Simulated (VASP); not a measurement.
Wanted: the native input for a VASP 6.6.1 run.

```
Task                   : single point
Functional             : PBE
Potentials or basis    : VASP PAW PBE potentials, release 64 (Li_sv, Be, Al)
Cutoff                 : 520 eV
k mesh                 : 6 × 6 × 4
Occupations            : gaussian, width 0.1 eV
Spin                   : no spin polarisation
Dipole correction      : no
Further INCAR settings : ALGO = Normal; EDIFF = 1e-07; NBANDS = 11
```

The structure of LiBeAl lies in POSCAR:

```
LiBeAl
1.0
    2.7199855831      0.0000000000      0.0000000000
   -1.3599927915      2.3555766129      0.0000000000
    0.0000000000      0.0000000000      6.4318757054
Li Be Al
1 1 1
Direct
    0.6666666667      0.3333333333      0.6615320722
    0.0000000000      0.0000000000     -0.0047734977
    0.3333333333      0.6666666667      0.2984343955
```

The input as run:

INCAR

```
SYSTEM = LiBeAl
PREC = Accurate
ENCUT = 520
EDIFF = 1E-7
ISMEAR = 0
SIGMA = 0.1
LREAL = .False.
LASPH = .True.
NELM = 100
ALGO = Normal
ISIF = 2
LWAVE = .False.
LCHARG = .False.
GGA = PE
NBANDS = 11
```

KPOINTS

```
Automatic mesh
0
Gamma
  6 6 4
  0 0 0
```

Potentials or basis: VASP PAW PBE potentials, release 64 (Li_sv, Be, Al).

Run with:

```bash
$ cat potpaw_PBE.64/Li_sv/POTCAR potpaw_PBE.64/Be/POTCAR potpaw_PBE.64/Al/POTCAR > POTCAR
$ mpirun -np 1 vasp_std > vasp.out
```

It gave:

```
Largest force          : 0.020 eV/Å
Band gap on the k mesh : zero (band 4 reaches 4.99 eV, above the bottom of band 5 at 4.76 eV)
```

Caveat: the k points lie up to 0.44 Å⁻¹ apart.

Run time: 4.3 s on 1 thread of Intel(R) Xeon(R) 6975P-C (Granite Rapids), on a shared host, peak memory 0.14 GiB.
